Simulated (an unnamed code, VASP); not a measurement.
**C: VASP beside the unnamed code**

The input INCAR:

```
SYSTEM = C
  PREC = Accurate
  ENCUT = 520
  EDIFF = 1E-6
  ISMEAR = -1
  SIGMA = 0.08
  LREAL = .FALSE.
  LASPH = .TRUE.
  NELM = 100
  ALGO = Normal
  ISIF = 2
  LWAVE = .FALSE.
  LCHARG = .FALSE.
  GGA = PE
  NBANDS = 11
```

The input KPOINTS:

```
regular mesh
0
G
  20 20 20
  0 0 0
```

POSCAR

```
C
1.0
   -0.0356680000      1.7655660000      1.7655660000
    1.7655660000     -0.0356680000      1.7655660000
    1.7655660000      1.7655660000     -0.0356680000
C
2
Direct
    0.5000000000      0.5000000000      0.5000000000
    0.7500000000      0.7500000000      0.7500000000
```

Input for the unnamed code:

```yaml
crystal:
  lattice:
    - [-0.035668, 1.765566, 1.765566]
    - [1.765566, -0.035668, 1.765566]
    - [1.765566, 1.765566, -0.035668]
  atoms:
    - { symbol: C, position: [0.5, 0.5, 0.5] }
    - { symbol: C, position: [0.75, 0.75, 0.75] }
kpoints:
  mp_grid: { grid: [20, 20, 20] }
  band_path:
    path:
      - [0.0, 0.0, 0.0]
      - [0.5, 0.5, 0.5]
      - [0.2551801333, 0.5, 0.7448198667]
      - [-0.2551801333, 0.2551801333, 0.5]
      - [0.0, 0.0, 0.5]
      - [0.0, 0.0, 0.0]
      - [-0.3775900666, 0.0, 0.3775900666]
      - [0.0, 0.3775900666, 0.6224099334]
      - [0.0, 0.5, 0.5]
    npoints: 5
scf:
  occupations: { method: fermi_dirac, width: 0.08 }
hamiltonian:
  xc: pbe
  pseudopotentials: { kind: all_electron, lapw: { basis_error: 0.0005 } }
output:
  forces: true
  stress: true
  eigenvalues: true
```

Change from the starting cell: equal xy, yz and zx shear strains of -2 %.

Alike in both runs: task single point; functional PBE; k mesh 20 × 20 × 20; occupations fermi-dirac, width 0.08 eV; no spin polarisation.

```csv
,VASP,unnamed code
version,VASP 6.6.1,unnamed code
potentials or method,"VASP PAW PBE potentials, release 64 (C), cutoff 520 eV","all-electron LAPW, scalar-relativistic"
```

VASP gave:

```
gap on the k mesh at the Fermi level (eV)                     : 4.10
pressure (GPa)                                                : 3.1
traceless stress, the component that is largest in VASP (GPa) : 11.69
rms of the force components (eV/Å)                            : 0.097
```

Question: Estimate the unnamed code's values.

Answer: gap on the k mesh at the Fermi level (eV): 4.10; pressure (GPa): 2.4; traceless stress, the component that is largest in VASP (GPa): 11.63; rms of the force components (eV/Å): 0.091.

Atom by atom the forces differ by 0.006 eV/Å (rms over components). The unnamed code ran all-electron here, and VASP with PAW potentials.

Run times:

|  | VASP | unnamed code |
| --- | --- | --- |
| wall time | not given | 25 s |
| run on | 1 core | 1 thread |
| processor | Intel Xeon Platinum 8488C (Sapphire Rapids) | Intel Xeon 6975P-C (Granite Rapids) |
| launch command | `mpirun -np 1 vasp_std > vasp.out` | `dft run input.yaml --threads 1 --pin off --max-ram 3072MiB --backend cpu --events-out ev --progress --plain --runs-dir out` |

Each run was timed once on a shared host, so it is rough. A run may also have computed things that aren't shown. The unnamed code was a development build. These times show the scale of the cost.
